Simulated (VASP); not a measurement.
# ZrO2 (P4_2/nmc) in VASP: single point with PBE+U

Aim: the single point of ZrO2 with PBE+U.

All numbers are computed with VASP 6.6.1; they aren't measurements. Logs are shortened: lines on timing, memory, paths and dates and some standing lists are left out, and cuts for length are marked.

### 1 The cell of the first run

It takes space group P4_2/nmc (No. 137, tetragonal). Conventional cell: a = 3.621 Å, b = 3.621 Å, c = 5.283 Å, α = 90.00°, β = 90.00°, γ = 90.00°. Zr (site symmetry -4m2) has 8 O at 2.08 to 2.43 Å within 2.8 Å. O (site symmetry 2mm) has 4 Zr at 2.08 to 2.43 Å and 6 O at 2.63 to 2.64 Å within 2.8 Å.

### 2 Single point, PBE+U, non-collinear spin, zero start, spin-orbit coupling

INCAR

```
SYSTEM = ZrO2
PREC = Accurate
ENCUT = 600
EDIFF = 1E-6
ISMEAR = 0
SIGMA = 0.05
LREAL = .FALSE.
LASPH = .TRUE.
NELM = 200
ALGO = Normal
ISIF = 2
LWAVE = .FALSE.
LCHARG = .FALSE.
LNONCOLLINEAR = .TRUE.
MAGMOM = 0 0 0 0 0 0 0 0 0 0 0 0 0 0 0 0 0 0
LORBIT = 11
LSORBIT = .TRUE.
GGA_COMPAT = .FALSE.
LORBMOM = .TRUE.
LMAXMIX = 4
LDAU = .TRUE.
LDAUTYPE = 2
LDAUL = 2 -1
LDAUU = 6 0
LDAUJ = 0 0
LDAUPRINT = 1
GGA = PE
NBANDS = 64
```

KPOINTS

```
regular mesh
0
G
  6 6 4
  0 0 0
```

POSCAR

```
ZrO2
1.0
    3.6208211003      0.0000000000      0.0000000000
    0.0000000000      3.6208211003      0.0000000000
    0.0000000000      0.0000000000      5.2831522578
Zr O
2 4
Direct
    0.0000000000      0.0000000000      0.0000000000
    0.5000000000      0.5000000000      0.5000000000
    0.0000000000      0.5000000000      0.1928116375
    0.0000000000      0.5000000000      0.6928116375
    0.5000000000      0.0000000000      0.3071883625
    0.5000000000      0.0000000000      0.8071883625
```

Potentials or basis: VASP PAW PBE potentials, release 64 (Zr_sv, O).

On the command line:

```console
$ cat potpaw_PBE.64/Zr_sv/POTCAR potpaw_PBE.64/O/POTCAR > POTCAR
$ mpirun -np 1 vasp_ncl > vasp.out
```

OUTCAR:

```text
SYSTEM = ZrO2
   PREC = Accurate
   ENCUT = 600
   EDIFF = 1E-6
   ISMEAR = 0
   LREAL = .FALSE.
   LASPH = .TRUE.
   NELM = 200
   ISIF = 2
   LNONCOLLINEAR = .TRUE.
   LORBIT = 11
   LSORBIT = .TRUE.
   GGA = PE

 ion  position               nearest neighbor table
   1  0.000  0.000  0.000-   3 2.08   6 2.08   3 2.08   6 2.08   5 2.43   4 2.43   5 2.43   4 2.43
                             2 3.68   2 3.68   2 3.68   2 3.68   2 3.68   2 3.68   2 3.68   2 3.68
   2  0.500  0.500  0.500-   4 2.08   5 2.08   5 2.08   4 2.08   3 2.43   6 2.43   3 2.43   6 2.43
                             1 3.68   1 3.68   1 3.68   1 3.68   1 3.68   1 3.68   1 3.68   1 3.68
   3  0.000  0.500  0.193-   1 2.08   1 2.08   2 2.43   2 2.43
   4  0.000  0.500  0.693-   2 2.08   2 2.08   1 2.43   1 2.43
   5  0.500  0.000  0.307-   2 2.08   2 2.08   1 2.43   1 2.43
   6  0.500  0.000  0.807-   1 2.08   1 2.08   2 2.43   2 2.43

  LATTYP: Found a simple tetragonal cell.
 ALAT       =     3.6208211003
 C/A-ratio  =     1.4591033667

  Lattice vectors:

 A1 = (   3.6208211003,   0.0000000000,   0.0000000000)
 A2 = (   0.0000000000,   3.6208211003,   0.0000000000)
 A3 = (   0.0000000000,   0.0000000000,   5.2831522578)

Analysis of symmetry for initial positions (statically):
=====================================================================
 Subroutine PRICEL returns:
 Original cell was already a primitive cell.

 Routine SETGRP: Setting up the symmetry group for a
 simple tetragonal supercell.

 Subroutine GETGRP returns: Found 16 space group operations
 (whereof  8 operations were pure point group operations)
 out of a pool of 16 trial point group operations.

The static configuration has the point symmetry D_2d.
 The point group associated with its full space group is D_4h.

Analysis of symmetry for dynamics (positions and initial velocities):
=====================================================================
 Subroutine PRICEL returns:
 Original cell was already a primitive cell.

 Routine SETGRP: Setting up the symmetry group for a
 simple tetragonal supercell.

 Subroutine GETGRP returns: Found 16 space group operations
 (whereof  8 operations were pure point group operations)
 out of a pool of 16 trial point group operations.

The dynamic configuration has the point symmetry D_2d.
 The point group associated with its full space group is D_4h.

Analysis of structural, dynamic, and magnetic symmetry:
=====================================================================
 Subroutine PRICEL returns:
 Original cell was already a primitive cell.

 Routine SETGRP: Setting up the symmetry group for a
 simple tetragonal supercell.

 Subroutine GETGRP returns: Found 16 space group operations
 (whereof  8 operations were pure point group operations)
 out of a pool of 16 trial point group operations.

The overall configuration has the point symmetry D_2d.
 The point group associated with its full space group is D_4h.

 Subroutine INISYM returns: Found 16 space group operations
 (whereof  8 operations are pure point group operations),
 and found     1 'primitive' translations

----------------------------------------------------------------------------------------

                                     Primitive cell

  volume of cell :      69.2640

  direct lattice vectors                    reciprocal lattice vectors
     3.620821100  0.000000000  0.000000000     0.276180450  0.000000000  0.000000000
     0.000000000  3.620821100  0.000000000     0.000000000  0.276180450  0.000000000
     0.000000000  0.000000000  5.283152258     0.000000000  0.000000000  0.189280935

  length of vectors
     3.620821100  3.620821100  5.283152258     0.276180450  0.276180450  0.189280935

  position of ions in fractional coordinates (direct lattice)
     0.000000000  0.000000000  0.000000000
     0.500000000  0.500000000  0.500000000
     0.000000000  0.500000000  0.192811638
     0.000000000  0.500000000  0.692811638
     0.500000000  0.000000000  0.307188362
     0.500000000  0.000000000  0.807188362

  ion indices of the primitive-cell ions
   primitive index   ion index
                 1           1
                 2           2
                 3           3
                 4           4
                 5           5
[... 1753 lines left out ...]

  FORCE on cell =-STRESS in cart. coord.  units (eV):
  Direction    XX          YY          ZZ          XY          YZ          ZX
  --------------------------------------------------------------------------------------
  -------------------------------------------------------------------------------------
  Total        6.6160666      6.6160666      4.4964344      0.0000000      0.0000000      0.0000000
  in kB      153.0393765    153.0393765    104.0091586      0.0000000      0.0000000      0.0000000
  external PRESSURE =     136.6959705 kB  Pullay stress =       0.0000000 kB

 VOLUME and BASIS-vectors are now :
 -----------------------------------------------------------------------------
  energy-cutoff  :      600.00
  volume of cell :       69.26
      direct lattice vectors                 reciprocal lattice vectors
     3.620821100  0.000000000  0.000000000     0.276180450  0.000000000  0.000000000
     0.000000000  3.620821100  0.000000000     0.000000000  0.276180450  0.000000000
     0.000000000  0.000000000  5.283152258     0.000000000  0.000000000  0.189280935

 POSITION                                       TOTAL-FORCE (eV/Angst)
 -----------------------------------------------------------------------------------
      0.00000      0.00000      0.00000         0.000000      0.000000     -0.000000
      1.81041      1.81041      2.64158         0.000000      0.000000     -0.000000
      0.00000      1.81041      1.01865         0.000000      0.000000      0.814315
      0.00000      1.81041      3.66023        -0.000000      0.000000      0.814315
      1.81041      0.00000      1.62292        -0.000000      0.000000     -0.814315
      1.81041      0.00000      4.26450         0.000000      0.000000     -0.814315
 -----------------------------------------------------------------------------------
    total drift:                                0.000000     -0.000000      0.000000

  FREE ENERGIE OF THE ION-ELECTRON SYSTEM (eV)
  ---------------------------------------------------
  free  energy   TOTEN  =       -50.9804240780 eV

  energy  without entropy=      -50.9804240780  energy(sigma->0) =      -50.98042408

 orbital moment (x)

 # of ion     p       d       tot
 ----------------------------------------
  1         0.000  -0.000  -0.000
  2         0.000  -0.000  -0.000
  3         0.000   0.000   0.000
  4        -0.000   0.000  -0.000
  5         0.000   0.000   0.000
  6        -0.000   0.000  -0.000
 ----------------------------------------
           -0.000  -0.000  -0.000

 orbital moment (y)

 # of ion     p       d       tot
 ----------------------------------------
  1         0.000  -0.000  -0.000
  2         0.000   0.000   0.000
  3         0.000   0.000   0.000
  4        -0.000   0.000  -0.000
  5         0.000   0.000   0.000
  6        -0.000   0.000  -0.000
 ----------------------------------------
            0.000   0.000   0.000

 orbital moment (z)

 # of ion     p       d       tot
 ----------------------------------------
  1         0.000   0.000   0.000
  2         0.000   0.000   0.000
  3         0.000   0.000   0.000
  4         0.000   0.000   0.000
  5         0.000   0.000   0.000
  6         0.000   0.000   0.000
 ----------------------------------------
            0.000   0.000   0.000

 Spin-Orbit-Coupling matrix elements

 Ion:    1  E_soc:     -0.1323962
 l=   1
     0.0000000    -0.0217889    -0.0217596
    -0.0217889     0.0000000    -0.0217889
    -0.0217596    -0.0217889     0.0000000
 l=   2
     0.0000000    -0.0000501     0.0000000    -0.0000501    -0.0002255
    -0.0000501     0.0000000    -0.0001457    -0.0000806    -0.0000815
     0.0000000    -0.0001457     0.0000000    -0.0001457     0.0000000
    -0.0000501    -0.0000806    -0.0001457     0.0000000    -0.0000815
    -0.0002255    -0.0000815     0.0000000    -0.0000815     0.0000000
 l=   3
     0.0000000     0.0000000     0.0000000     0.0000000     0.0000000     0.0000000     0.0000000
     0.0000000     0.0000000     0.0000000     0.0000000     0.0000000     0.0000000     0.0000000
     0.0000000     0.0000000     0.0000000     0.0000000     0.0000000     0.0000000     0.0000000
     0.0000000     0.0000000     0.0000000     0.0000000     0.0000000     0.0000000     0.0000000
[... 89 lines left out ...]
 l=   2
     0.0000000     0.0000000     0.0000000     0.0000000     0.0000000
     0.0000000     0.0000000     0.0000000     0.0000000     0.0000000
     0.0000000     0.0000000     0.0000000     0.0000000     0.0000000
     0.0000000     0.0000000     0.0000000     0.0000000     0.0000000
     0.0000000     0.0000000     0.0000000     0.0000000     0.0000000
 l=   3
     0.0000000     0.0000000     0.0000000     0.0000000     0.0000000     0.0000000     0.0000000
     0.0000000     0.0000000     0.0000000     0.0000000     0.0000000     0.0000000     0.0000000
     0.0000000     0.0000000     0.0000000     0.0000000     0.0000000     0.0000000     0.0000000
     0.0000000     0.0000000     0.0000000     0.0000000     0.0000000     0.0000000     0.0000000
     0.0000000     0.0000000     0.0000000     0.0000000     0.0000000     0.0000000     0.0000000
     0.0000000     0.0000000     0.0000000     0.0000000     0.0000000     0.0000000     0.0000000
     0.0000000     0.0000000     0.0000000     0.0000000     0.0000000     0.0000000     0.0000000

 total charge

# of ion       s       p       d       tot
------------------------------------------
    1        2.189   6.064   1.108   9.361
    2        2.189   6.064   1.108   9.361
    3        1.560   3.571   0.000   5.132
    4        1.560   3.571   0.000   5.132
    5        1.560   3.571   0.000   5.132
    6        1.560   3.571   0.000   5.132
--------------------------------------------------
tot         10.620  26.413   2.216  39.249

 magnetization (x)

# of ion       s       p       d       tot
------------------------------------------
    1        0.000   0.000   0.000   0.000
    2        0.000   0.000   0.000   0.000
    3        0.000   0.000   0.000   0.000
    4        0.000   0.000   0.000   0.000
    5        0.000   0.000   0.000   0.000
    6        0.000   0.000   0.000   0.000
--------------------------------------------------
tot          0.000   0.000   0.000   0.000

 magnetization (y)

# of ion       s       p       d       tot
------------------------------------------
    1        0.000   0.000   0.000   0.000
    2        0.000   0.000   0.000   0.000
    3        0.000   0.000   0.000   0.000
    4       -0.000   0.000   0.000  -0.000
    5        0.000   0.000   0.000   0.000
    6        0.000   0.000   0.000   0.000
--------------------------------------------------
tot          0.000   0.000   0.000   0.000

 magnetization (z)

# of ion       s       p       d       tot
------------------------------------------
    1       -0.000   0.000   0.000  -0.000
    2       -0.000  -0.000  -0.000  -0.000
    3        0.000  -0.000   0.000  -0.000
    4        0.000   0.000   0.000   0.000
    5        0.000  -0.000   0.000  -0.000
    6        0.000   0.000   0.000   0.000
--------------------------------------------------
tot          0.000   0.000  -0.000  -0.000
```

It took 8 min on 1 thread of Oxide Virtual Turin-like, shared host; peak memory 0.44 GiB.

What came out:

- Free energy: -50.9804 eV
- Pressure: 13.7 GPa
- Largest force: 0.814 eV/Å
- Net moment: 0.00 μB per cell
- Valence electrons inside the program's atomic spheres: Zr 9.36; O 5.13

Forces on the atoms (eV/Å):
```
Zr   0.000  0.000  0.000
Zr   0.000  0.000  0.000
O    0.000  0.000  0.814
O    0.000  0.000  0.814
O    0.000  0.000 -0.814
O    0.000  0.000 -0.814
```

Stress tensor (GPa, compression positive):
```
15.30  0.00  0.00
 0.00 15.30  0.00
 0.00  0.00 10.40
```

Moments on the atoms (μB; x, y, z):
```
Zr  0.00 0.00 0.00
Zr  0.00 0.00 0.00
O   0.00 0.00 0.00
O   0.00 0.00 0.00
O   0.00 0.00 0.00
O   0.00 0.00 0.00
```

Caveat: the cell stands under pressure. The state reached can hang on the start; a lower one may exist.
